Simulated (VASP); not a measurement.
# Bi3SbO3 (Cmmm) in VASP: single point with PBE

Aim: the single point of Bi3SbO3 with PBE.

Program: VASP 6.6.1. These are calculated values, not measurements. Logs are shortened: lines on timing, memory, paths and dates and some standing lists are left out, and cuts for length are marked.

## 1. The cell of the first run

Symmetry: Cmmm, No. 65, orthorhombic system. The conventional cell has a = 5.931 Å, b = 8.937 Å, c = 5.328 Å, α = 90.00°, β = 90.00°, γ = 90.00°. Sb (site symmetry mmm) has 8 Bi at 2.66 to 3.32 Å within 3.5 Å. Within 4.0 Å of Bi (site symmetry m2m) lie 3 Sb at 2.97 to 3.32 Å and 5 Bi at 2.99 to 3.99 Å and 6 O at 3.06 to 3.14 Å. Bi (site symmetry mmm) has 2 Sb at 2.66 Å and 6 O at 2.68 to 2.97 Å within 3.5 Å. O (site symmetry 2/m) has 6 Bi at 2.68 to 3.14 Å and 4 O at 2.68 to 2.97 Å within 3.5 Å. Within 3.5 Å of O (site symmetry mmm) lie 4 O at 2.68 Å and 6 Bi at 2.97 to 3.06 Å.

The cell was generated, and may not be a known phase.

## 2. Single point, PBE

File INCAR:

```
PREC = Accurate
ENCUT = 600
EDIFF = 1E-6
ISMEAR = 0
SIGMA = 0.15
LREAL = F
LASPH = T
NELM = 120
ALGO = Normal
ISIF = 2
LWAVE = F
LCHARG = F
GGA = PE
NBANDS = 43
GGA_COMPAT = F
```

File KPOINTS:

```
Automatic mesh
0
Gamma
  2 2 2
```

File POSCAR:

```
Bi3SbO3
1.0
    2.9657271167     -4.4683459940      0.0000000000
    2.9657271167      4.4683459940      0.0000000000
    0.0000000000      0.0000000000      5.3283282582
Sb Bi O
1 3 3
Direct
    0.0000000000      0.0000000000      0.5000000000
    0.6674258649      0.3325741351      0.5000000000
    0.3325741351      0.6674258649      0.5000000000
    0.0000000000      0.0000000000      0.0000000000
    0.0000000000      0.5000000000      0.0000000000
    0.5000000000      0.0000000000      0.0000000000
    0.5000000000      0.5000000000      0.0000000000
```

Potentials or basis: VASP PAW PBE potentials, release 64 (Sb, Bi_d, O).

Run with:

```sh
$ cat potpaw_PBE.64/Sb/POTCAR potpaw_PBE.64/Bi_d/POTCAR potpaw_PBE.64/O/POTCAR > POTCAR
$ mpirun -np 1 vasp_std > vasp.out
```

OUTCAR:

```text
PREC = Accurate
   ENCUT = 600
   EDIFF = 1E-6
   ISMEAR = 0
   LREAL = F
   LASPH = T
   NELM = 120
   ISIF = 2
   GGA = PE

 ion  position               nearest neighbor table
   1  0.000  0.000  0.500-   4 2.66   4 2.66   2 2.97   3 2.97   2 3.32   3 3.32   2 3.32   3 3.32

   2  0.667  0.333  0.500-   1 2.97   3 2.99   3 3.31   3 3.31   1 3.32   1 3.32
   3  0.333  0.667  0.500-   1 2.97   2 2.99   2 3.31   2 3.31   1 3.32   1 3.32
   4  0.000  0.000  0.000-   1 2.66   1 2.66   6 2.68   5 2.68   5 2.68   6 2.68
   5  0.000  0.500  0.000-   4 2.68   4 2.68
   6  0.500  0.000  0.000-   4 2.68   4 2.68
   7  0.500  0.500  0.000-

  LATTYP: Found a base centered orthorhombic cell.
 ALAT       =     5.9314542334
 B/A-ratio  =     1.5066612059
 C/A-ratio  =     0.8983173516

  Lattice vectors:

 A1 = (   2.9657271167,  -4.4683459940,   0.0000000000)
 A2 = (   2.9657271167,   4.4683459940,   0.0000000000)
 A3 = (   0.0000000000,   0.0000000000,   5.3283282582)

Analysis of symmetry for initial positions (statically):
=====================================================================
 Subroutine PRICEL returns:
 Original cell was already a primitive cell.

 Routine SETGRP: Setting up the symmetry group for a
 base centered orthorhombic supercell.

 Subroutine GETGRP returns: Found  8 space group operations
 (whereof  8 operations were pure point group operations)
 out of a pool of  8 trial point group operations.

The static configuration has the point symmetry D_2h.

Analysis of symmetry for dynamics (positions and initial velocities):
=====================================================================
 Subroutine PRICEL returns:
 Original cell was already a primitive cell.

 Routine SETGRP: Setting up the symmetry group for a
 base centered orthorhombic supercell.

 Subroutine GETGRP returns: Found  8 space group operations
 (whereof  8 operations were pure point group operations)
 out of a pool of  8 trial point group operations.

The dynamic configuration has the point symmetry D_2h.

 Subroutine INISYM returns: Found  8 space group operations
 (whereof  8 operations are pure point group operations),
 and found     1 'primitive' translations

----------------------------------------------------------------------------------------

                                     Primitive cell

  volume of cell :     141.2209

  direct lattice vectors                    reciprocal lattice vectors
     2.965727117 -4.468345994  0.000000000     0.168592720 -0.111898228  0.000000000
     2.965727117  4.468345994  0.000000000     0.168592720  0.111898228  0.000000000
     0.000000000  0.000000000  5.328328258     0.000000000  0.000000000  0.187676125

  length of vectors
     5.362989209  5.362989209  5.328328258     0.202348014  0.202348014  0.187676125

  position of ions in fractional coordinates (direct lattice)
     0.000000000  0.000000000  0.500000000
     0.667425865  0.332574135  0.500000000
     0.332574135  0.667425865  0.500000000
     0.000000000  0.000000000  0.000000000
     1.000000000  0.500000000  0.000000000
     0.500000000  1.000000000  0.000000000
     0.500000000  0.500000000  0.000000000

  ion indices of the primitive-cell ions
   primitive index   ion index
                 1           1
                 2           2
                 3           3
                 4           4
                 5           5
                 6           6
                 7           7

----------------------------------------------------------------------------------------

 KPOINTS: Automatic mesh

Automatic generation of k-mesh.
 Grid dimensions read from file:
 generate k-points for:    2    2    2

 Generating k-lattice:

  Cartesian coordinates                     Fractional coordinates (reciprocal lattice)
     0.084296360 -0.055949114  0.000000000     0.500000000 -0.000000000  0.000000000
     0.084296360  0.055949114  0.000000000    -0.000000000  0.500000000  0.000000000
     0.000000000  0.000000000  0.093838062     0.000000000  0.000000000  0.500000000

  Length of vectors
     0.101174007  0.101174007  0.093838062

  Shift w.r.t. Gamma in fractional coordinates (k-lattice)
     0.000000000  0.000000000  0.000000000

 Subroutine IBZKPT returns following result:
 ===========================================

 Found      6 irreducible k-points:

 Following reciprocal coordinates:
            Coordinates               Weight
  0.000000  0.000000  0.000000      1.000000
  0.500000  0.000000  0.000000      2.000000
  0.500000  0.500000  0.000000      1.000000
  0.000000  0.000000  0.500000      1.000000
  0.500000  0.000000  0.500000      2.000000
  0.500000  0.500000  0.500000      1.000000
   k-points           NKPTS =      6   k-points in BZ     NKDIM =      6   number of bands    NBANDS=     43
   number of dos      NEDOS =    301   number of ions     NIONS =      7
   total plane-waves  NPLWV = 110592
   dimension x,y,z NGX =    48 NGY =   48 NGZ =   48
   dimension x,y,z NGXF=    96 NGYF=   96 NGZF=   96
   ions per type =               1   3   3
   NGX,Y,Z   is equivalent  to a cutoff of  14.88, 14.88, 14.98 a.u.
   NGXF,Y,Z  is equivalent  to a cutoff of  29.76, 29.76, 29.95 a.u.
 SYSTEM =  unknown system
   PREC   = accura    normal or accurate (medium, high low for compatibility)
   ISTART =      0    job   : 0-new  1-cont  2-samecut
   ICHARG =      2    charge: 1-file 2-atom 10-const
   ISPIN  =      1    spin polarized calculation?
   LNONCOLLINEAR =      F non collinear calculations
   LSORBIT =      F    spin-orbit coupling
   LASPH  =      T    aspherical Exc in radial PAW
   ENCUT  =  600.0 eV  44.10 Ry    6.64 a.u.  10.71 10.71 10.64*2*pi/ulx,y,z
   NELM   =    120;   NELMIN=  2; NELMDL= -5     # of ELM steps
   EDIFF  = 0.1E-05   stopping-criterion for ELM
   LREAL  =      F    real-space projection
   EDIFFG = 0.1E-04   stopping-criterion for IOM
   NSW    =      0    number of steps for IOM
   IBRION =     -1    ionic relax: 0-MD 1-quasi-New 2-CG
   NFREE  =      0    steps in history (QN), initial steepest desc. (CG)
   ISIF   =      2    stress and relaxation
   ISYM   =      2    0-nonsym 1-usesym 2-fastsym
   POTIM  = 0.5000    time-step for ionic-motion
   TEBEG  =    0.0;   TEEND  =   0.0 temperature during run
   PSTRESS=    0.0 pullay stress
   NELECT =      68.0000    total number of electrons
   NUPDOWN=      -1.0000    fix difference up-down
   EMIN   =  10.00;   EMAX   =-10.00  energy-range for DOS
   EFERMI =   0.00;   METHOD = LEGACY
   ISMEAR =     0;   SIGMA  =   0.15  broadening in eV -4-tet -1-fermi 0-gaus
   EFERMI_NEDOS =   21; number of points for ismear=-14 and -15
   IALGO  =     38    algorithm
   IMIX   =      4    mixing-type and parameters
     AMIX     =   0.40;   BMIX     =  1.00
     AMIX_MAG =   1.60;   BMIX_MAG =  1.00
  volume/ion in A,a.u.               =      20.17       136.14
  Fermi-wavevector in a.u.,A,eV,Ry     =   1.283152  2.424806 22.401712  1.646479
  Thomas-Fermi vector in A             =   2.415422
   LORBIT       =      0    0 simple, 1 ext, 2 COOP (PROOUT), +10 PAW based schemes
   GGA     = PE    functional components
   LHFCALC =     F    Hartree Fock is set to
   AEXX    =    0.0000 exact exchange contribution
   IVDW    =     0    specifies the selected vdW correction
   LEPSILON=     F    determine dielectric tensor
   LRPA    =     F    only Hartree local field effects (RPA)
 non-spin polarized calculation
 Gauss-broadening in eV      SIGMA  =   0.15
  energy-cutoff  :      600.00
  volume of cell :      141.22
 maximum number of plane-waves:      4730
 NGX is ok and might be reduce to    48

 number of electron      68.0000005 magnetization

 Free energy of the ion-electron system (eV)
  ---------------------------------------------------
  ext. energy  EPLUGINS =         0.00000000
  ---------------------------------------------------
  free energy    TOTEN  =       -27.52601483 eV

  energy without entropy =      -27.43589441  energy(sigma->0) =      -27.48095462

 E-fermi :   6.7642     XC(G=0): -10.5158

 val. band max:        6.7332992964   @ k =   0.5000   0.0000   0.5000
 cond. band min:       6.7813710841   @ k =   0.0000   0.0000   0.0000
 fundamental gap:      0.0480717877
 Fermi energy:         6.7641999977

 k-point     1 :       0.0000    0.0000    0.0000
  band No.  band energies     occupation
      1     -16.8357      2.00000
      2     -16.6954      2.00000
      3     -16.6506      2.00000
      4     -16.5457      2.00000
      5     -16.5422      2.00000
      6     -16.5259      2.00000
[... 35 lines left out ...]
     42      12.3458      0.00000
     43      12.3973      0.00000

 k-point     2 :       0.5000    0.0000    0.0000
  band No.  band energies     occupation
      1     -16.8329      2.00000
      2     -16.6955      2.00000
      3     -16.6514      2.00000
      4     -16.5460      2.00000
      5     -16.5435      2.00000
      6     -16.5372      2.00000
[... 35 lines left out ...]
     42      11.3001      0.00000
     43      12.2946      0.00000

 k-point     3 :       0.5000    0.5000    0.0000
  band No.  band energies     occupation
      1     -16.8331      2.00000
      2     -16.6961      2.00000
      3     -16.6508      2.00000
      4     -16.5545      2.00000
      5     -16.5404      2.00000
      6     -16.5343      2.00000
[... 35 lines left out ...]
     42      12.1312      0.00000
     43      12.2805      0.00000

 k-point     4 :       0.0000    0.0000    0.5000
  band No.  band energies     occupation
      1     -16.8402      2.00000
      2     -16.7000      2.00000
      3     -16.6548      2.00000
      4     -16.5473      2.00000
      5     -16.5443      2.00000
      6     -16.5270      2.00000
[... 35 lines left out ...]
     42      11.7648      0.00000
     43      14.2647      0.00000

 k-point     5 :       0.5000    0.0000    0.5000
  band No.  band energies     occupation
      1     -16.8382      2.00000
      2     -16.6998      2.00000
      3     -16.6557      2.00000
      4     -16.5439      2.00000
      5     -16.5431      2.00000
      6     -16.5376      2.00000
[... 35 lines left out ...]
     42       9.7287      0.00000
     43      10.1055      0.00000

 k-point     6 :       0.5000    0.5000    0.5000
  band No.  band energies     occupation
      1     -16.8373      2.00000
      2     -16.6996      2.00000
      3     -16.6545      2.00000
      4     -16.5563      2.00000
      5     -16.5403      2.00000
      6     -16.5343      2.00000
[... 35 lines left out ...]
     42       9.6631      0.00000
     43      11.9402      0.00000

------------------------ aborting loop because EDIFF is reached ----------------------------------------

  FORCE on cell =-STRESS in cart. coord.  units (eV):
  Direction    XX          YY          ZZ          XY          YZ          ZX
  --------------------------------------------------------------------------------------
  -------------------------------------------------------------------------------------
  Total       -0.1177505      0.0428360     -0.3232659     -0.0000000      0.0000000      0.0000000
  in kB       -1.3359013      0.4859819     -3.6675120     -0.0000000      0.0000000      0.0000000
  external PRESSURE =      -1.5058105 kB  Pullay stress =       0.0000000 kB

 VOLUME and BASIS-vectors are now :
 -----------------------------------------------------------------------------
  energy-cutoff  :      600.00
  volume of cell :      141.22
      direct lattice vectors                 reciprocal lattice vectors
     2.965727117 -4.468345994  0.000000000     0.168592720 -0.111898228  0.000000000
     2.965727117  4.468345994  0.000000000     0.168592720  0.111898228  0.000000000
     0.000000000  0.000000000  5.328328258     0.000000000  0.000000000  0.187676125

 POSITION                                       TOTAL-FORCE (eV/Angst)
 -----------------------------------------------------------------------------------
      0.00000      0.00000      2.66416        -0.000000      0.000000      0.000000
      2.96573     -1.49623      2.66416        -0.000000      0.070872      0.000000
      2.96573      1.49623      2.66416        -0.000000     -0.070872     -0.000000
      0.00000      0.00000      0.00000        -0.000000      0.000000      0.000000
      1.48286      2.23417      0.00000        -0.000000      0.000000      0.000000
      1.48286     -2.23417      0.00000         0.000000     -0.000000      0.000000
      2.96573      0.00000      0.00000         0.000000      0.000000      0.000000
 -----------------------------------------------------------------------------------
    total drift:                                0.000000      0.000000     -0.000000

  FREE ENERGIE OF THE ION-ELECTRON SYSTEM (eV)
  ---------------------------------------------------
  free  energy   TOTEN  =       -27.5260148253 eV

  energy  without entropy=      -27.4358944071  energy(sigma->0) =      -27.48095462
```

Run time: 68 s. Hardware: 1 thread of Intel Xeon (Emerald Rapids), shared host; peak memory 0.33 GiB.

What came out:

| Quantity | Value |
| --- | --- |
| Free energy | -27.5260 eV |
| Pressure | -0.2 GPa |
| Largest force | 0.071 eV/Å |
| Band gap on the k mesh | zero (bands 34 and 35 overlap by 0.24 eV) |

Forces in eV/Å, atoms in the order of the input:
```
Sb   0.000  0.000  0.000
Bi   0.000  0.071  0.000
Bi   0.000 -0.071  0.000
Bi   0.000  0.000  0.000
O    0.000  0.000  0.000
O    0.000  0.000  0.000
O    0.000  0.000  0.000
```

Caveat: the k points lie up to 0.64 Å⁻¹ apart; spin-orbit coupling is left out, which moves the levels of the heavy elements.

The gap in the log of VASP goes by the Fermi energy; the results here count the filled bands.